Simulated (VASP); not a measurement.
# TaH (P4/nmm) in VASP: single point with PBE

Aim: the single point of TaH with PBE.

Program: VASP 6.6.1. These are calculated values, not measurements. Logs are shortened: lines on timing, memory, paths and dates and some standing lists are left out, and cuts for length are marked.

**1. The cell of the first run**

It takes space group P4/nmm (No. 129, tetragonal). The conventional cell has a = 3.348 Å, b = 3.348 Å, c = 4.230 Å, α = 90.00°, β = 90.00°, γ = 90.00°. Within 2.6 Å of Ta (site symmetry 4mm) lie 4 H at 1.95 Å. Within 2.6 Å of H (site symmetry -4m2) lie 4 Ta at 1.95 Å and 4 H at 2.37 Å.

**2. Single point, PBE**

INCAR

```
  PREC = Accurate
  ENCUT = 500
  EDIFF = 1E-6
  ISMEAR = 0
  SIGMA = 0.1
  LREAL = F
  LASPH = T
  NELM = 120
  ALGO = Normal
  ISIF = 2
  LWAVE = F
  LCHARG = F
  GGA = PE
  NBANDS = 20
  GGA_COMPAT = F
```

KPOINTS

```
regular mesh
0
Gamma
  6 6 4
```

POSCAR

```
TaH
1.0
    3.3475308610      0.0000000000      0.0000000000
    0.0000000000      3.3475308610      0.0000000000
    0.0000000000      0.0000000000      4.2298963326
Ta H
2 2
Direct
    0.0000000000      0.5000000000      0.2351000000
    0.5000000000      0.0000000000      0.7649000000
    0.0000000000      0.0000000000      0.0000000000
    0.5000000000      0.5000000000      0.0000000000
```

Potentials or basis: VASP PAW PBE potentials, release 64 (Ta_pv, H).

Command:

```console
> cat potpaw_PBE.64/Ta_pv/POTCAR potpaw_PBE.64/H/POTCAR > POTCAR
> mpirun -np 1 vasp_std > vasp.out
```

OUTCAR:

```text
PREC = Accurate
   ENCUT = 500
   EDIFF = 1E-6
   ISMEAR = 0
   LREAL = F
   LASPH = T
   NELM = 120
   ISIF = 2
   GGA = PE

 ion  position               nearest neighbor table
   1  0.000  0.500  0.235-   3 1.95   4 1.95   3 1.95   4 1.95   2 3.09   2 3.09   2 3.09   2 3.09
                             2 3.26   2 3.26   2 3.26   2 3.26
   2  0.500  0.000  0.765-   3 1.95   4 1.95   4 1.95   3 1.95   1 3.09   1 3.09   1 3.09   1 3.09
                             1 3.26   1 3.26   1 3.26   1 3.26
   3  0.000  0.000  0.000-   1 1.95   2 1.95   1 1.95   2 1.95
   4  0.500  0.500  0.000-   1 1.95   2 1.95   2 1.95   1 1.95

  LATTYP: Found a simple tetragonal cell.
 ALAT       =     3.3475308610
 C/A-ratio  =     1.2635869565

  Lattice vectors:

 A1 = (   3.3475308610,   0.0000000000,   0.0000000000)
 A2 = (   0.0000000000,   3.3475308610,   0.0000000000)
 A3 = (   0.0000000000,   0.0000000000,   4.2298963326)

Analysis of symmetry for initial positions (statically):
=====================================================================
 Subroutine PRICEL returns:
 Original cell was already a primitive cell.

 Routine SETGRP: Setting up the symmetry group for a
 simple tetragonal supercell.

 Subroutine GETGRP returns: Found 16 space group operations
 (whereof  8 operations were pure point group operations)
 out of a pool of 16 trial point group operations.

The static configuration has the point symmetry D_2d.
 The point group associated with its full space group is D_4h.

Analysis of symmetry for dynamics (positions and initial velocities):
=====================================================================
 Subroutine PRICEL returns:
 Original cell was already a primitive cell.

 Routine SETGRP: Setting up the symmetry group for a
 simple tetragonal supercell.

 Subroutine GETGRP returns: Found 16 space group operations
 (whereof  8 operations were pure point group operations)
 out of a pool of 16 trial point group operations.

The dynamic configuration has the point symmetry D_2d.
 The point group associated with its full space group is D_4h.

 Subroutine INISYM returns: Found 16 space group operations
 (whereof  8 operations are pure point group operations),
 and found     1 'primitive' translations

----------------------------------------------------------------------------------------

                                     Primitive cell

[... 87 lines left out ...]
   ICHARG =      2    charge: 1-file 2-atom 10-const
   ISPIN  =      1    spin polarized calculation?
   LNONCOLLINEAR =      F non collinear calculations
   LSORBIT =      F    spin-orbit coupling
   LASPH  =      T    aspherical Exc in radial PAW
   ENCUT  =  500.0 eV  36.75 Ry    6.06 a.u.   6.10  6.10  7.71*2*pi/ulx,y,z
   NELM   =    120;   NELMIN=  2; NELMDL= -5     # of ELM steps
   EDIFF  = 0.1E-05   stopping-criterion for ELM
   LREAL  =      F    real-space projection
   EDIFFG = 0.1E-04   stopping-criterion for IOM
   NSW    =      0    number of steps for IOM
   IBRION =     -1    ionic relax: 0-MD 1-quasi-New 2-CG
   NFREE  =      0    steps in history (QN), initial steepest desc. (CG)
   ISIF   =      2    stress and relaxation
   ISYM   =      2    0-nonsym 1-usesym 2-fastsym
   POTIM  = 0.5000    time-step for ionic-motion
   TEBEG  =    0.0;   TEEND  =   0.0 temperature during run
   PSTRESS=    0.0 pullay stress
   NELECT =      24.0000    total number of electrons
   NUPDOWN=      -1.0000    fix difference up-down
   EMIN   =  10.00;   EMAX   =-10.00  energy-range for DOS
   EFERMI =   0.00;   METHOD = LEGACY
   ISMEAR =     0;   SIGMA  =   0.10  broadening in eV -4-tet -1-fermi 0-gaus
   EFERMI_NEDOS =   21; number of points for ismear=-14 and -15
   IALGO  =     38    algorithm
   IMIX   =      4    mixing-type and parameters
     AMIX     =   0.40;   BMIX     =  1.00
     AMIX_MAG =   1.60;   BMIX_MAG =  1.00
  volume/ion in A,a.u.               =      11.85        79.97
  Fermi-wavevector in a.u.,A,eV,Ry     =   1.304825  2.465762 23.164849  1.702568
  Thomas-Fermi vector in A             =   2.435735
   LORBIT       =      0    0 simple, 1 ext, 2 COOP (PROOUT), +10 PAW based schemes
   GGA     = PE    functional components
   LHFCALC =     F    Hartree Fock is set to
   AEXX    =    0.0000 exact exchange contribution
   IVDW    =     0    specifies the selected vdW correction
   LEPSILON=     F    determine dielectric tensor
   LRPA    =     F    only Hartree local field effects (RPA)
 non-spin polarized calculation
 Gauss-broadening in eV      SIGMA  =   0.10
  energy-cutoff  :      500.00
  volume of cell :       47.40
 maximum number of plane-waves:      1240
   NGX = 13   NGY = 13   NGZ = 15

 number of electron      23.9999988 magnetization

 Free energy of the ion-electron system (eV)
  ---------------------------------------------------
  ext. energy  EPLUGINS =         0.00000000
  ---------------------------------------------------
  free energy    TOTEN  =       -30.13103307 eV

  energy without entropy =      -30.12363494  energy(sigma->0) =      -30.12733400

 E-fermi :   4.5351     XC(G=0): -11.6922

 val. band max:        4.5232042758   @ k =   0.3333   0.1667   0.0000
 cond. band min:       4.5665191647   @ k =   0.1667   0.1667   0.0000
 fundamental gap:      0.0433148889
 Fermi energy:         4.5350716027

 k-point     1 :       0.0000    0.0000    0.0000
  band No.  band energies     occupation
      1     -30.3362      2.00000
      2     -30.1721      2.00000
      3     -30.1721      2.00000
      4     -29.9158      2.00000
      5     -29.9158      2.00000
      6     -29.8491      2.00000
[... 541 lines left out ...]
     19      10.9952      0.00000
     20      10.9952      0.00000

 [... further k-points ...]
[... 5 lines left out ...]
  --------------------------------------------------------------------------------------
  -------------------------------------------------------------------------------------
  Total       -2.9745374     -2.9745374     -6.1135118      0.0000000      0.0000000      0.0000000
  in kB     -100.5428334   -100.5428334   -206.6438260      0.0000000      0.0000000      0.0000000
  external PRESSURE =    -135.9098309 kB  Pullay stress =       0.0000000 kB

 VOLUME and BASIS-vectors are now :
 -----------------------------------------------------------------------------
  energy-cutoff  :      500.00
  volume of cell :       47.40
      direct lattice vectors                 reciprocal lattice vectors
     3.347530861  0.000000000  0.000000000     0.298727642  0.000000000  0.000000000
     0.000000000  3.347530861  0.000000000     0.000000000  0.298727642  0.000000000
     0.000000000  0.000000000  4.229896333     0.000000000  0.000000000  0.236412413

 POSITION                                       TOTAL-FORCE (eV/Angst)
 -----------------------------------------------------------------------------------
      0.00000      1.67377      0.99445        -0.000000     -0.000000      2.445426
      1.67377      0.00000      3.23545         0.000000     -0.000000     -2.445426
      0.00000      0.00000      0.00000        -0.000000      0.000000      0.000000
      1.67377      1.67377      0.00000        -0.000000     -0.000000      0.000000
 -----------------------------------------------------------------------------------
    total drift:                                0.000000      0.000000      0.000000

  FREE ENERGIE OF THE ION-ELECTRON SYSTEM (eV)
  ---------------------------------------------------
  free  energy   TOTEN  =       -30.1310330675 eV

  energy  without entropy=      -30.1236349358  energy(sigma->0) =      -30.12733400
```

Run time: 15 s. Hardware: 1 thread of Intel Xeon (Emerald Rapids), shared host; peak memory 0.16 GiB.

What came out:

- Free energy: -30.1310 eV
- Pressure: -13.6 GPa
- Largest force: 2.445 eV/Å
- Band gap on the k mesh: zero (bands 12 and 13 overlap by 0.55 eV)

Forces in eV/Å, atoms in the order of the input:
```
Ta   0.000  0.000  2.445
Ta   0.000  0.000 -2.445
H    0.000  0.000  0.000
H    0.000  0.000  0.000
```

Stress tensor (GPa, compression positive):
```
-10.05   0.00   0.00
  0.00 -10.05   0.00
  0.00   0.00 -20.66
```

Caveat: the k points lie up to 0.37 Å⁻¹ apart, too coarse for converged energies and pressures of a metal; spin-orbit coupling is left out, which moves the levels of the heavy elements; forces of over 1 eV/Å act on the atoms, so gaps and moduli don't describe the material at rest.

The gap in the log of VASP goes by the Fermi energy; the results here count the filled bands.